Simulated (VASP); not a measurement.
# AcSi (Cmcm) in VASP: settings compared, part 3 of 3

VASP 6.6.1.

## Step 7: Single point, PBE (31.30 Å³/atom)

This run uses another cell than the first one, of 31.30 Å³/atom.

Contents of INCAR:

```
SYSTEM = AcSi
  ALGO = Normal
  EDIFF = 1E-6
  ENCUT = 500
  GGA = PE
  GGA_COMPAT = .False.
  ISIF = 2
  ISMEAR = 0
  LASPH = .True.
  LCHARG = .True.
  LELF = .True.
  LMAXMIX = 6
  LREAL = .False.
  LVHAR = .True.
  LWAVE = .False.
  NBANDS = 23
  NELM = 200
  PREC = Accurate
  SIGMA = 0.05
```

Contents of KPOINTS:

```
k-points
0
Gamma
  8 8 8
  0 0 0
```

Contents of POSCAR:

```
AcSi
1.0
    2.4292929805     -6.0748184826      0.0000000000
    2.4292929805      6.0748184826      0.0000000000
    0.0000000000      0.0000000000      4.2415697399
Ac Si
2 2
Direct
    0.8623074389      0.1376925611      0.2500000000
    0.1376925611      0.8623074389      0.7500000000
    0.5640542809      0.4359457191      0.2500000000
    0.4359457191      0.5640542809      0.7500000000
```

Potentials or basis: VASP PAW PBE potentials, release 64 (Ac, Si).

Command:

```
> cat potpaw_PBE.64/Ac/POTCAR potpaw_PBE.64/Si/POTCAR > POTCAR
> mpirun -np 1 vasp_std > vasp.out
```

OUTCAR:

```text
SYSTEM = AcSi
   EDIFF = 1E-6
   ENCUT = 500
   GGA = PE
   ISIF = 2
   ISMEAR = 0
   LASPH = .True.
   LREAL = .False.
   NELM = 200
   PREC = Accurate

 ion  position               nearest neighbor table
   1  0.862  0.138  0.250-   4 3.35   4 3.35   4 3.35   4 3.35
   2  0.138  0.862  0.750-   3 3.35   3 3.35   3 3.35   3 3.35
   3  0.564  0.436  0.250-   4 2.63   4 2.63   2 3.35   2 3.35   2 3.35   2 3.35
   4  0.436  0.564  0.750-   3 2.63   3 2.63   1 3.35   1 3.35   1 3.35   1 3.35

  LATTYP: Found a base centered orthorhombic cell.
 ALAT       =     4.8585859610
 B/A-ratio  =     2.5006528778
 C/A-ratio  =     0.8730049800

  Lattice vectors:

 A1 = (   2.4292929805,  -6.0748184826,   0.0000000000)
 A2 = (   2.4292929805,   6.0748184826,   0.0000000000)
 A3 = (   0.0000000000,   0.0000000000,   4.2415697399)

Analysis of symmetry for initial positions (statically):
=====================================================================
 Subroutine PRICEL returns:
 Original cell was already a primitive cell.

 Routine SETGRP: Setting up the symmetry group for a
 base centered orthorhombic supercell.

 Subroutine GETGRP returns: Found  8 space group operations
 (whereof  4 operations were pure point group operations)
 out of a pool of  8 trial point group operations.

The static configuration has the point symmetry C_2h.
 The point group associated with its full space group is D_2h.

Analysis of symmetry for dynamics (positions and initial velocities):
=====================================================================
 Subroutine PRICEL returns:
 Original cell was already a primitive cell.

 Routine SETGRP: Setting up the symmetry group for a
 base centered orthorhombic supercell.

 Subroutine GETGRP returns: Found  8 space group operations
 (whereof  4 operations were pure point group operations)
 out of a pool of  8 trial point group operations.

The dynamic configuration has the point symmetry C_2h.
 The point group associated with its full space group is D_2h.

 Subroutine INISYM returns: Found  8 space group operations
 (whereof  4 operations are pure point group operations),
 and found     1 'primitive' translations

----------------------------------------------------------------------------------------

                                     Primitive cell

  volume of cell :     125.1900

  direct lattice vectors                    reciprocal lattice vectors
     2.429292981 -6.074818483  0.000000000     0.205821201 -0.082306986  0.000000000
     2.429292981  6.074818483  0.000000000     0.205821201  0.082306986  0.000000000
     0.000000000  0.000000000  4.241569740     0.000000000  0.000000000  0.235761772

  length of vectors
     6.542544152  6.542544152  4.241569740     0.221668236  0.221668236  0.235761772

  position of ions in fractional coordinates (direct lattice)
     0.862307439  0.137692561  0.250000000
     0.137692561  0.862307439  0.750000000
     0.564054281  0.435945719  0.250000000
     0.435945719  0.564054281  0.750000000

  ion indices of the primitive-cell ions
   primitive index   ion index
                 1           1
                 2           2
                 3           3
                 4           4

----------------------------------------------------------------------------------------

 KPOINTS: k-points

Automatic generation of k-mesh.
 Grid dimensions read from file:
 generate k-points for:    8    8    8

 Generating k-lattice:

  Cartesian coordinates                     Fractional coordinates (reciprocal lattice)
     0.025727650 -0.010288373  0.000000000     0.125000000  0.000000000  0.000000000
     0.025727650  0.010288373  0.000000000     0.000000000  0.125000000  0.000000000
     0.000000000  0.000000000  0.029470222     0.000000000  0.000000000  0.125000000

  Length of vectors
     0.027708530  0.027708530  0.029470222

  Shift w.r.t. Gamma in fractional coordinates (k-lattice)
     0.000000000  0.000000000  0.000000000

 Subroutine IBZKPT returns following result:
 ===========================================

 Found    105 irreducible k-points:

 Following reciprocal coordinates:
            Coordinates               Weight
  0.000000  0.000000  0.000000      1.000000
  0.125000  0.000000  0.000000      4.000000
  0.250000  0.000000  0.000000      4.000000
  0.375000 -0.000000  0.000000      4.000000
  0.500000  0.000000  0.000000      2.000000
  0.125000  0.125000  0.000000      2.000000
[... 16 lines left out ...]
  0.125000  0.000000  0.125000      8.000000
  0.250000  0.000000  0.125000      8.000000
 [... further k-points ...]
   k-points           NKPTS =    105   k-points in BZ     NKDIM =    105   number of bands    NBANDS=     23
   number of dos      NEDOS =    301   number of ions     NIONS =      4
   total plane-waves  NPLWV =  73728
   dimension x,y,z NGX =    48 NGY =   48 NGZ =   32
   dimension x,y,z NGXF=    96 NGYF=   96 NGZF=   64
   ions per type =               2   2
   NGX,Y,Z   is equivalent  to a cutoff of  12.20, 12.20, 12.54 a.u.
   NGXF,Y,Z  is equivalent  to a cutoff of  24.39, 24.39, 25.08 a.u.
 SYSTEM =  AcSi
   PREC   = accura    normal or accurate (medium, high low for compatibility)
   ISTART =      0    job   : 0-new  1-cont  2-samecut
   ICHARG =      2    charge: 1-file 2-atom 10-const
   ISPIN  =      1    spin polarized calculation?
   LNONCOLLINEAR =      F non collinear calculations
   LSORBIT =      F    spin-orbit coupling
   LASPH  =      T    aspherical Exc in radial PAW
   ENCUT  =  500.0 eV  36.75 Ry    6.06 a.u.  11.93 11.93  7.73*2*pi/ulx,y,z
   NELM   =    200;   NELMIN=  2; NELMDL= -5     # of ELM steps
   EDIFF  = 0.1E-05   stopping-criterion for ELM
   LREAL  =      F    real-space projection
   EDIFFG = 0.1E-04   stopping-criterion for IOM
   NSW    =      0    number of steps for IOM
   IBRION =     -1    ionic relax: 0-MD 1-quasi-New 2-CG
   NFREE  =      0    steps in history (QN), initial steepest desc. (CG)
   ISIF   =      2    stress and relaxation
   ISYM   =      2    0-nonsym 1-usesym 2-fastsym
   POTIM  = 0.5000    time-step for ionic-motion
   TEBEG  =    0.0;   TEEND  =   0.0 temperature during run
   PSTRESS=    0.0 pullay stress
   NELECT =      30.0000    total number of electrons
   NUPDOWN=      -1.0000    fix difference up-down
   EMIN   =  10.00;   EMAX   =-10.00  energy-range for DOS
[... 5 lines left out ...]
     AMIX     =   0.40;   BMIX     =  1.00
     AMIX_MAG =   1.60;   BMIX_MAG =  1.00
  volume/ion in A,a.u.               =      31.30       211.21
  Fermi-wavevector in a.u.,A,eV,Ry     =   1.016854  1.921576 14.068319  1.033992
  Thomas-Fermi vector in A             =   2.150222
   LORBIT       =      0    0 simple, 1 ext, 2 COOP (PROOUT), +10 PAW based schemes
   GGA     = PE    functional components
   LHFCALC =     F    Hartree Fock is set to
   AEXX    =    0.0000 exact exchange contribution
   IVDW    =     0    specifies the selected vdW correction
   LEPSILON=     F    determine dielectric tensor
   LRPA    =     F    only Hartree local field effects (RPA)
 non-spin polarized calculation
 Gauss-broadening in eV      SIGMA  =   0.05
  energy-cutoff  :      500.00
  volume of cell :      125.19
 maximum number of plane-waves:      3202
   NGX = 23   NGY = 23   NGZ = 15

 number of electron      29.9999999 magnetization

 Free energy of the ion-electron system (eV)
  ---------------------------------------------------
  ext. energy  EPLUGINS =         0.00000000
  ---------------------------------------------------
  free energy    TOTEN  =       -21.10276842 eV

  energy without entropy =      -21.09851674  energy(sigma->0) =      -21.10064258

 E-fermi :   6.4235     XC(G=0):  -9.6270

 val. band max:        6.4073474467   @ k =   0.3750   0.2500   0.0000
 cond. band min:       6.4326640062   @ k =  -0.3750   0.1250   0.0000
 fundamental gap:      0.0253165595
 Fermi energy:         6.4235200140

 k-point     1 :       0.0000    0.0000    0.0000
  band No.  band energies     occupation
      1     -29.0000      2.00000
      2     -28.9365      2.00000
      3      -9.2247      2.00000
      4      -8.7785      2.00000
      5      -8.6788      2.00000
      6      -8.6729      2.00000
[... 613 lines left out ...]
     22       9.4667      0.00000
     23       9.8055      0.00000

 [... further k-points ...]

------------------------ aborting loop because EDIFF is reached ----------------------------------------

  FORCE on cell =-STRESS in cart. coord.  units (eV):
  Direction    XX          YY          ZZ          XY          YZ          ZX
  --------------------------------------------------------------------------------------
  -------------------------------------------------------------------------------------
  Total       -3.4137132     -3.3268912     -3.3780050      0.0000000      0.0000000      0.0000000
  in kB      -43.6885677    -42.5774229    -43.2315758      0.0000000      0.0000000      0.0000000
  external PRESSURE =     -43.1658554 kB  Pullay stress =       0.0000000 kB

 VOLUME and BASIS-vectors are now :
 -----------------------------------------------------------------------------
  energy-cutoff  :      500.00
  volume of cell :      125.19
      direct lattice vectors                 reciprocal lattice vectors
     2.429292981 -6.074818483  0.000000000     0.205821201 -0.082306986  0.000000000
     2.429292981  6.074818483  0.000000000     0.205821201  0.082306986  0.000000000
     0.000000000  0.000000000  4.241569740     0.000000000  0.000000000  0.235761772

 POSITION                                       TOTAL-FORCE (eV/Angst)
 -----------------------------------------------------------------------------------
      2.42929     -4.40190      1.06039         0.000000      0.002923      0.000000
      2.42929      4.40190      3.18118         0.000000     -0.002923      0.000000
      2.42929     -0.77824      1.06039         0.000000      0.005688     -0.000000
      2.42929      0.77824      3.18118         0.000000     -0.005688     -0.000000
 -----------------------------------------------------------------------------------
    total drift:                               -0.000000     -0.000000      0.000000

  FREE ENERGIE OF THE ION-ELECTRON SYSTEM (eV)
  ---------------------------------------------------
  free  energy   TOTEN  =       -21.1027684236 eV

  energy  without entropy=      -21.0985167384  energy(sigma->0) =      -21.10064258
```

Run time: 9.9 min. Hardware: 1 thread of AMD EPYC 7R13, shared host; peak memory 0.46 GiB.

Results:

```
Free energy            : -21.1028 eV
Pressure               : -4.3 GPa
Largest force          : 0.006 eV/Å
Band gap on the k mesh : zero (bands 15 and 16 overlap by 1.09 eV)
```

Forces on the atoms (eV/Å):
```
Ac   0.000  0.003  0.000
Ac   0.000 -0.003  0.000
Si   0.000  0.006  0.000
Si   0.000 -0.006  0.000
```

Levels at points of the mesh, in eV from the Fermi level:
```csv
k point,band 13,band 14,band 15,band 16,band 17,band 18
"(0.00, 0.00, 0.00)",-1.96,-1.29,0.48,0.58,1.27,1.61
"(0.50, 0.00, 0.00)",-2.31,-1.58,0.44,0.55,0.72,1.84
"(0.50, 0.50, 0.00)",-1.86,-1.26,-1.05,0.79,0.99,1.47
"(0.00, 0.00, 0.50)",-2.14,-2.14,-0.55,-0.55,1.93,1.93
"(0.50, 0.00, 0.50)",-1.65,-1.65,0.19,0.19,2.29,2.29
"(0.50, 0.50, 0.50)",-1.78,-1.78,-0.13,-0.13,0.89,0.89
```

Caveat: the cell stands under tension; spin-orbit coupling is left out, which moves the levels of the heavy elements.

## Step 8: Overview

| level | potentials or basis | cell | gap on the mesh (eV) | pressure (GPa) | largest force (eV/Å) |
| --- | --- | --- | --- | --- | --- |
| PBEsol | VASP PAW PBE potentials, release 64 (Ac, Si) | a = 6.324, b = 6.324, c = 4.097 Å, angles 90.0, 90.0, 136.0°, 4 atoms, atomic positions A | none | -2.2 | 0.03 |
| LDA | VASP PAW LDA potentials, release 64 (Ac, Si) | a = 6.324, b = 6.324, c = 4.097 Å, angles 90.0, 90.0, 136.0°, 4 atoms, atomic positions A | none | -3.5 | 0.06 |
| PBE | VASP PAW PBE potentials, release 64 (Ac, Si) | a = 6.324, b = 6.324, c = 4.220 Å, angles 90.0, 90.0, 136.0°, 4 atoms, atomic positions A | none | -1.6 | 0.09 |
| PBE | VASP PAW PBE potentials, release 64 (Ac, Si) | a = 6.406, b = 6.406, c = 4.155 Å, angles 90.0, 90.0, 136.0°, 4 atoms, atomic positions B | none | -2.0 | 0.01 |
| PBE | VASP PAW PBE potentials, release 64 (Ac, Si) | a = 6.471, b = 6.471, c = 4.199 Å, angles 90.0, 90.0, 136.2°, 4 atoms, atomic positions C | none | -3.2 | - |
| PBE | VASP PAW PBE potentials, release 64 (Ac, Si) | a = 6.543, b = 6.543, c = 4.242 Å, angles 90.0, 90.0, 136.4°, 4 atoms, atomic positions D | none | -4.3 | 0.01 |

Alike in all rows: task single point; no spin polarisation; k mesh 8 × 8 × 8; cutoff (eV) 500; smearing gaussian 0.05 eV.

Caveats: spin-orbit coupling is left out, which moves the levels of the heavy elements; the cell stands under tension (at least some runs); the PAW data sets were made with another functional, which shifts forces and pressure a little (at least some runs).

Total energies depend on the potentials used, so only differences within one code and one set of settings carry meaning.

The gap in the log of VASP goes by the Fermi energy; the results here count the filled bands.